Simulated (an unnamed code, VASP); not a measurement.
CsZnSbO3 in VASP and in the unnamed code

The input INCAR:

```
ALGO = Normal ; EDIFF = 1E-6
ENCUT = 520 ; GGA = PE
ISIF = 2 ; ISMEAR = 0
LASPH = True ; LCHARG = False
LREAL = False ; LWAVE = False
NBANDS = 56 ; NELM = 80
PREC = Accurate ; SIGMA = 0.1
```

KPOINTS

```
k-points
0
Gamma
  4 4 2
```

File POSCAR:

```
CsZnSbO3
1.0
   -4.4020887276     -3.1400397474     -0.0195455481
    2.1989324108      0.0000000000     -4.9519993696
    6.6052450445     -6.2800794949      4.9910904658
Cs Zn Sb O
2 2 2 6
Direct
    0.6859172814      0.4984100487      0.1570413593
    0.6859172814      0.9984100487      0.6570413593
    0.1142587110      0.3562677562      0.4428706445
    0.1142587110      0.8562677562      0.9428706445
    0.3638820510      0.9816308716      0.3180589745
    0.3638820510      0.4816308716      0.8180589745
    0.2871807145      0.8612277197      0.1208900888
    0.2871807145      0.3612277197      0.6208900888
    0.7582198223      0.0967472736      0.3564096427
    0.7582198223      0.5967472736      0.8564096427
    0.2867695597      0.6264555402      0.3566152202
    0.2867695597      0.1264555402      0.8566152202
```

Input for the unnamed code:

```yaml
crystal:
  lattice:
    - [-4.4020887276, -3.1400397474, -0.0195455481]
    - [2.1989324108, 0.0, -4.9519993696]
    - [6.6052450445, -6.2800794949, 4.9910904658]
  atoms:
    - { symbol: Cs, position: [0.6859172814, 0.4984100487, 0.1570413593] }
    - { symbol: Cs, position: [0.6859172814, 0.9984100487, 0.6570413593] }
    - { symbol: Zn, position: [0.114258711, 0.3562677562, 0.4428706445] }
    - { symbol: Zn, position: [0.114258711, 0.8562677562, 0.9428706445] }
    - { symbol: Sb, position: [0.363882051, 0.9816308716, 0.3180589745] }
    - { symbol: Sb, position: [0.363882051, 0.4816308716, 0.8180589745] }
    - { symbol: O, position: [0.2871807145, 0.8612277197, 0.1208900888] }
    - { symbol: O, position: [0.2871807145, 0.3612277197, 0.6208900888] }
    - { symbol: O, position: [0.7582198223, 0.0967472736, 0.3564096427] }
    - { symbol: O, position: [0.7582198223, 0.5967472736, 0.8564096427] }
    - { symbol: O, position: [0.2867695597, 0.6264555402, 0.3566152202] }
    - { symbol: O, position: [0.2867695597, 0.1264555402, 0.8566152202] }
basis:
  ecutwfc: 420
kpoints:
  mp_grid: { grid: [4, 4, 2] }
hamiltonian:
  xc: pbe
scf:
  occupations: { method: gaussian, width: 0.1 }
  lower_state_search: "off"
output:
  forces: true
  stress: true
  eigenvalues: true
```

Alike in both runs: task single point; functional PBE; k mesh 4 × 4 × 2; occupations gaussian, width 0.1 eV; no spin polarisation.

|  | VASP | unnamed code |
| --- | --- | --- |
| version | VASP 6.6.1 | unnamed code |
| potentials or method | VASP PAW PBE potentials, release 64 (Cs_sv, Zn, Sb, O) | scalar-relativistic, plane waves, PAW |
| plane-wave cutoff (eV) | 520 | 420 |
| valence electrons in the cell | 88 | 108 |

The unnamed code gave:

* gap on the k mesh at the Fermi level (eV): 1.92
* least direct gap on the mesh (eV): 1.92
* pressure (GPa): 0.0
* traceless stress, the component that is largest in VASP (GPa): 0.04
* rms of the force components (eV/Å): 0.003

Problem. Which values does VASP return?

Solution. gap on the k mesh at the Fermi level (eV): 1.89; least direct gap on the mesh (eV): 1.89; pressure (GPa): 0.3; traceless stress, the component that is largest in VASP (GPa): -0.12; rms of the force components (eV/Å): 0.029.

Atom by atom the forces differ by 0.031 eV/Å (rms over components). The functional is the same, so the differences come from potentials, cutoffs and numerics. VASP's potentials hold 88 valence electrons a cell and the unnamed code's 108, so a difference there can come from the potentials and not from the codes.

Neither program's run includes spin-orbit coupling.

Run times:

- unnamed code: 26 s of wall time on 1 thread of an Arm Neoverse V2, started by `dft run input.yaml --threads 1 --pin off --max-ram 2560MiB --backend cpu --events-out ev --progress --plain --runs-dir out`.

Each time is that of a single run on a host shared with other jobs, which can slow it. A time includes anything else that the run computed. The unnamed code was a development build.
